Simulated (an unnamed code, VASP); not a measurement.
# One calculation of Ge, two programs

Contents of INCAR:

```
PREC     = Accurate       # precision mode
ENCUT    = 520            # plane-wave cutoff, eV
EDIFF    = 1E-6           # SCF threshold, eV
ISMEAR   = -1             # smearing method
SIGMA    = 0.1            # smearing width, eV
LREAL    = False          # projectors in reciprocal space
LASPH    = True           # aspherical terms in the spheres
NELM     = 60             # most SCF steps
ALGO     = Normal         # electronic algorithm
ISIF     = 2              # what is computed and relaxed
LWAVE    = False          # write WAVECAR
LCHARG   = False          # write CHGCAR
GGA      = RE             # functional
NBANDS   = 21             # bands
```

KPOINTS

```
regular mesh
0
Gamma
  14 14 10
```

POSCAR

```
Ge
1.0
   -2.7044957904      2.7074285087      1.4953107756
    2.7074285087     -2.7044957904      1.4953107756
    2.7199296219      2.7199296219     -1.4899394966
Ge
2
Direct
    0.9999091455      0.0000908545      1.0000000000
    0.7500908545      0.2499091455      0.5000000000
```

Input for the unnamed code:

```yaml
crystal:
  lattice:
    - [-2.7044957904, 2.7074285087, 1.4953107756]
    - [2.7074285087, -2.7044957904, 1.4953107756]
    - [2.7199296219, 2.7199296219, -1.4899394966]
  atoms:
    - { symbol: Ge, position: [0.9999091455, 9.08545e-05, 1.0] }
    - { symbol: Ge, position: [0.7500908545, 0.2499091455, 0.5] }
hamiltonian:
  xc: revpbe
  pseudopotentials:
    kind: paw
    paw:
      Ge: "pseudopotentials/Ge.paw"
basis:
  ecutwfc: 420
  fft_grid_basis: typed
kpoints:
  mp_grid: { grid: [14, 14, 10], shift: [0, 0, 0] }
magnetization:
  spin_polarized: false
scf:
  occupations: { method: fermi_dirac, width: 0.1 }
  lower_state_search: "off"
output:
  stress: true
  write_density: true
  write_potential: true
  elf: true
  volumetric_format: npy
```

Alike in both runs: task single point; functional revPBE; k mesh 14 × 14 × 10; occupations fermi-dirac, width 0.1 eV; no spin polarisation.

|  | VASP | unnamed code |
| --- | --- | --- |
| version | VASP 6.6.1 | unnamed code |
| potentials or method | VASP PAW PBE potentials, release 64 (Ge_d) | plane waves (420 eV) with PAW, scalar-relativistic |
| plane-wave cutoff (eV) | 520 | 420 |
| valence electrons in the cell | 28 | 28 |

VASP gave:

```
pressure (GPa)                                                : -5.7
traceless stress, the component that is largest in VASP (GPa) : 0.35
```

Question: Which values does the unnamed code return?

Answer: Pressure (GPa): -5.6; traceless stress, the component that is largest in VASP (GPa): 0.35.

VASP's potentials were made for PBE, not for revPBE.

Run times:

|  | unnamed code | VASP |
| --- | --- | --- |
| wall time | 12 s | not given |
| run on | 2 threads | 1 core |
| processor | Arm Neoverse V2 | AMD EPYC 7R43 (Zen 3) |
| launch command | not recorded | `mpirun -np 1 vasp_std > vasp.out` |

Each run was timed once on a host shared with other jobs, which can slow it. A time includes anything else that the run computed. The unnamed code was a development build.
